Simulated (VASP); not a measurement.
# In2GaN3 (I-4m2) in VASP: a series of runs, part 2 of 2

VASP 6.6.1. Earlier steps stand in the parts before.

## 4. Single point, PBE

This run uses another cell than the first one, of 14.53 Å³/atom.

Input file INCAR:

```
SYSTEM = In2GaN3
  ALGO = Normal
  EDIFF = 1E-7
  ENCUT = 520
  GGA = PE
  ISIF = 2
  ISMEAR = -1
  LASPH = .TRUE.
  LCHARG = .FALSE.
  LREAL = .FALSE.
  LWAVE = .FALSE.
  NBANDS = 36
  NELM = 60
  PREC = Accurate
  SIGMA = 0.02
```

Input file KPOINTS:

```
k-points
0
G
  8 8 8
  0 0 0
```

Input file POSCAR:

```
In2GaN3
1.0
   -1.7193655720      1.7193655720      7.3739259290
    1.7193655720     -1.7193655720      7.3739259290
    1.7193655720      1.7193655720     -7.3739259290
Ga N In
1 3 2
Direct
    0.0000000000      0.0000000000      0.0000000000
    0.4292491012      0.9292491012      0.5000000000
    0.7500000000      0.2500000000      0.5000000000
    0.0707508988      0.5707508988      0.5000000000
    0.3393115165      0.3393115165      0.0000000000
    0.6606884835      0.6606884835      0.0000000000
```

Potentials or basis: VASP PAW PBE potentials, release 64 (Ga_d, N, In_d).

Started as:

```sh
> cat potpaw_PBE.64/Ga_d/POTCAR potpaw_PBE.64/N/POTCAR potpaw_PBE.64/In_d/POTCAR > POTCAR
> mpirun -np 1 vasp_std > vasp.out
```

OUTCAR:

```text
SYSTEM = In2GaN3
   EDIFF = 1E-7
   ENCUT = 520
   GGA = PE
   ISIF = 2
   ISMEAR = -1
   LASPH = .TRUE.
   LREAL = .FALSE.
   NELM = 60
   PREC = Accurate

 ion  position               nearest neighbor table
   1  0.000  0.000  0.000-   4 2.01   2 2.01   4 2.01   2 2.01   6 3.40   5 3.40   6 3.40   5 3.40
                             5 3.40   6 3.40   6 3.40   5 3.40
   2  0.429  0.929  0.500-   1 2.01   1 2.01   5 2.17   5 2.17
   3  0.750  0.250  0.500-   5 2.17   6 2.17   5 2.17   6 2.17
   4  0.071  0.571  0.500-   1 2.01   1 2.01   6 2.17   6 2.17
   5  0.339  0.339  0.000-   3 2.17   3 2.17   2 2.17   2 2.17   1 3.40   1 3.40   1 3.40   1 3.40
                             6 3.58   6 3.58   6 3.58   6 3.58
   6  0.661  0.661  0.000-   3 2.17   3 2.17   4 2.17   4 2.17   1 3.40   1 3.40   1 3.40   1 3.40
                             5 3.58   5 3.58   5 3.58   5 3.58

  LATTYP: Found a body centered tetragonal cell.
 ALAT       =     3.4387311440
 C/A-ratio  =     4.2887481575

  Lattice vectors:

 A1 = (  -1.7193655720,   1.7193655720,   7.3739259290)
 A2 = (   1.7193655720,  -1.7193655720,   7.3739259290)
 A3 = (   1.7193655720,   1.7193655720,  -7.3739259290)

Analysis of symmetry for initial positions (statically):
=====================================================================
 Subroutine PRICEL returns:
 Original cell was already a primitive cell.

 Routine SETGRP: Setting up the symmetry group for a
 body centered tetragonal supercell.

 Subroutine GETGRP returns: Found  8 space group operations
 (whereof  8 operations were pure point group operations)
 out of a pool of 16 trial point group operations.

The static configuration has the point symmetry D_2d.

Analysis of symmetry for dynamics (positions and initial velocities):
=====================================================================
 Subroutine PRICEL returns:
 Original cell was already a primitive cell.

 Routine SETGRP: Setting up the symmetry group for a
 body centered tetragonal supercell.

 Subroutine GETGRP returns: Found  8 space group operations
 (whereof  8 operations were pure point group operations)
 out of a pool of 16 trial point group operations.

The dynamic configuration has the point symmetry D_2d.

 Subroutine INISYM returns: Found  8 space group operations
 (whereof  8 operations are pure point group operations),
 and found     1 'primitive' translations

----------------------------------------------------------------------------------------

                                     Primitive cell

  volume of cell :      87.1957

  direct lattice vectors                    reciprocal lattice vectors
    -1.719365572  1.719365572  7.373925929     0.000000000  0.290804939  0.067806485
     1.719365572 -1.719365572  7.373925929     0.290804939  0.000000000  0.067806485
     1.719365572  1.719365572 -7.373925929     0.290804939  0.290804939  0.000000000

  length of vectors
     7.764484500  7.764484500  7.764484500     0.298605479  0.298605479  0.411260289

  position of ions in fractional coordinates (direct lattice)
     0.000000000  0.000000000  0.000000000
     0.429249101  0.929249101  0.500000000
     0.750000000  0.250000000  0.500000000
     0.070750899  0.570750899  0.500000000
     0.339311516  0.339311516  0.000000000
     0.660688484  0.660688484  0.000000000
[... 40 lines left out ...]
  0.250000  0.000000  0.000000      8.000000
  0.375000 -0.000000  0.000000      8.000000
  0.500000  0.000000  0.000000      4.000000
  0.125000  0.125000  0.000000      8.000000
[... 16 lines left out ...]
  0.250000  0.125000  0.125000     16.000000
  0.375000  0.125000  0.125000      8.000000
 [... further k-points ...]
   k-points           NKPTS =     59   k-points in BZ     NKDIM =     59   number of bands    NBANDS=     36
   number of dos      NEDOS =    301   number of ions     NIONS =      6
   total plane-waves  NPLWV = 216000
   dimension x,y,z NGX =    60 NGY =   60 NGZ =   60
   dimension x,y,z NGXF=   120 NGYF=  120 NGZF=  120
   ions per type =               1   3   2
   NGX,Y,Z   is equivalent  to a cutoff of  12.85, 12.85, 12.85 a.u.
   NGXF,Y,Z  is equivalent  to a cutoff of  25.69, 25.69, 25.69 a.u.
 SYSTEM =  In2GaN3
   PREC   = accura    normal or accurate (medium, high low for compatibility)
   ISTART =      0    job   : 0-new  1-cont  2-samecut
   ICHARG =      2    charge: 1-file 2-atom 10-const
   ISPIN  =      1    spin polarized calculation?
   LNONCOLLINEAR =      F non collinear calculations
   LSORBIT =      F    spin-orbit coupling
   LASPH  =      T    aspherical Exc in radial PAW
   ENCUT  =  520.0 eV  38.22 Ry    6.18 a.u.  14.44 14.44 14.44*2*pi/ulx,y,z
   NELM   =     60;   NELMIN=  2; NELMDL= -5     # of ELM steps
   EDIFF  = 0.1E-06   stopping-criterion for ELM
   LREAL  =      F    real-space projection
   EDIFFG = 0.1E-05   stopping-criterion for IOM
   NSW    =      0    number of steps for IOM
   IBRION =     -1    ionic relax: 0-MD 1-quasi-New 2-CG
   NFREE  =      0    steps in history (QN), initial steepest desc. (CG)
   ISIF   =      2    stress and relaxation
   ISYM   =      2    0-nonsym 1-usesym 2-fastsym
   POTIM  = 0.5000    time-step for ionic-motion
   TEBEG  =    0.0;   TEEND  =   0.0 temperature during run
   PSTRESS=    0.0 pullay stress
   NELECT =      54.0000    total number of electrons
   NUPDOWN=      -1.0000    fix difference up-down
   EMIN   =  10.00;   EMAX   =-10.00  energy-range for DOS
   EFERMI =   0.00;   METHOD = LEGACY
   ISMEAR =    -1;   SIGMA  =   0.02  broadening in eV -4-tet -1-fermi 0-gaus
   EFERMI_NEDOS =   21; number of points for ismear=-14 and -15
   IALGO  =     38    algorithm
   IMIX   =      4    mixing-type and parameters
     AMIX     =   0.40;   BMIX     =  1.00
     AMIX_MAG =   1.60;   BMIX_MAG =  1.00
  volume/ion in A,a.u.               =      14.53        98.07
  Fermi-wavevector in a.u.,A,eV,Ry     =   1.395429  2.636978 26.493557  1.947222
  Thomas-Fermi vector in A             =   2.518881
   LORBIT       =      0    0 simple, 1 ext, 2 COOP (PROOUT), +10 PAW based schemes
   GGA     = PE    functional components
   LHFCALC =     F    Hartree Fock is set to
   AEXX    =    0.0000 exact exchange contribution
   IVDW    =     0    specifies the selected vdW correction
   LEPSILON=     F    determine dielectric tensor
   LRPA    =     F    only Hartree local field effects (RPA)
 non-spin polarized calculation
  energy-cutoff  :      520.00
  volume of cell :       87.20
 maximum number of plane-waves:      2373
 NGX is ok and might be reduce to    60
   NGX = 29   NGY = 29   NGZ = 29

 number of electron      53.9999997 magnetization

 Free energy of the ion-electron system (eV)
  ---------------------------------------------------
  ext. energy  EPLUGINS =         0.00000000
  ---------------------------------------------------
  free energy    TOTEN  =       -33.27070713 eV

  energy without entropy =      -33.27046697  energy(sigma->0) =      -33.27058705

 E-fermi :   5.9625     XC(G=0): -10.8500

 val. band max:        5.9443870532   @ k =   0.0000   0.0000   0.0000
 cond. band min:       6.3605666059   @ k =  -0.1250  -0.1250   0.1250
 fundamental gap:      0.4161795527
 Fermi energy:         5.9625171031

 k-point     1 :       0.0000    0.0000    0.0000
  band No.  band energies     occupation
      1      -9.0166      2.00000
      2      -8.7438      2.00000
      3      -8.7398      2.00000
      4      -7.6457      2.00000
      5      -7.6457      2.00000
      6      -7.5784      2.00000
[... 925 lines left out ...]
     35      14.4829      0.00000
     36      15.3891      0.00000

 [... further k-points ...]

------------------------ aborting loop because EDIFF is reached ----------------------------------------

  FORCE on cell =-STRESS in cart. coord.  units (eV):
  Direction    XX          YY          ZZ          XY          YZ          ZX
  --------------------------------------------------------------------------------------
  -------------------------------------------------------------------------------------
  Total        0.1195704      0.1195704      0.1187554      0.0000000      0.0000000      0.0000000
  in kB        2.1970453      2.1970453      2.1820694      0.0000000      0.0000000      0.0000000
  external PRESSURE =       2.1920533 kB  Pullay stress =       0.0000000 kB

 VOLUME and BASIS-vectors are now :
 -----------------------------------------------------------------------------
  energy-cutoff  :      520.00
  volume of cell :       87.20
      direct lattice vectors                 reciprocal lattice vectors
    -1.719365572  1.719365572  7.373925929     0.000000000  0.290804939  0.067806485
     1.719365572 -1.719365572  7.373925929     0.290804939  0.000000000  0.067806485
     1.719365572  1.719365572 -7.373925929     0.290804939  0.290804939  0.000000000

 POSITION                                       TOTAL-FORCE (eV/Angst)
 -----------------------------------------------------------------------------------
      0.00000      0.00000      0.00000         0.000000     -0.000000      0.000000
      1.71937      0.00000      6.33050        -0.000000      0.000000      0.005521
      0.00000      1.71937      3.68696         0.000000     -0.000000      0.000000
      1.71937      0.00000      1.04342        -0.000000      0.000000     -0.005521
      0.00000      0.00000      5.00412         0.000000     -0.000000      0.000414
      0.00000      0.00000      9.74374         0.000000     -0.000000     -0.000414
 -----------------------------------------------------------------------------------
    total drift:                               -0.000001      0.000001      0.000000

  FREE ENERGIE OF THE ION-ELECTRON SYSTEM (eV)
  ---------------------------------------------------
  free  energy   TOTEN  =       -33.2707071272 eV

  energy  without entropy=      -33.2704669664  energy(sigma->0) =      -33.27058705
```

It took 6.3 min on 1 thread of Intel Xeon 6975P-C (Granite Rapids), shared host; peak memory 0.58 GiB.

Results:

```
Free energy            : -33.2707 eV
Pressure               : 0.2 GPa
Largest force          : 0.006 eV/Å
Band gap on the k mesh : zero (filled and empty bands touch)
```

Forces in eV/Å, atoms in the order of the input:
```
Ga   0.000  0.000  0.000
N    0.000  0.000  0.006
N    0.000  0.000  0.000
N    0.000  0.000 -0.006
In   0.000  0.000  0.000
In   0.000  0.000  0.000
```

Caveat: semilocal functionals underestimate gaps, so a narrow gap can read as zero; spin-orbit coupling is left out, which moves the levels of the heavy elements.

## 5. Summary

```csv
cell,gap on the mesh (eV),pressure (GPa),largest force (eV/Å)
"a = 7.606 Å, angles 154.4, 154.4, 36.5°, 6 atoms",0.13,9.9,0.11
"a = 7.686 Å, angles 154.4, 154.4, 36.5°, 6 atoms",-,4.6,0.05
"a = 7.764 Å, angles 154.4, 154.4, 36.5°, 6 atoms",none,0.2,0.01
```

Alike in all rows: task single point; level PBE; potentials or basis VASP PAW PBE potentials, release 64 (Ga_d, N, In_d); no spin polarisation; k mesh 8 × 8 × 8; cutoff (eV) 520; smearing fermi-dirac 0.02 eV.

Caveats: spin-orbit coupling is left out, which moves the levels of the heavy elements; the cell stands under pressure (at least some runs); semilocal functionals underestimate gaps, so a narrow gap can read as zero (at least some runs).

Absolute energies hang on the potentials; compare differences alone.
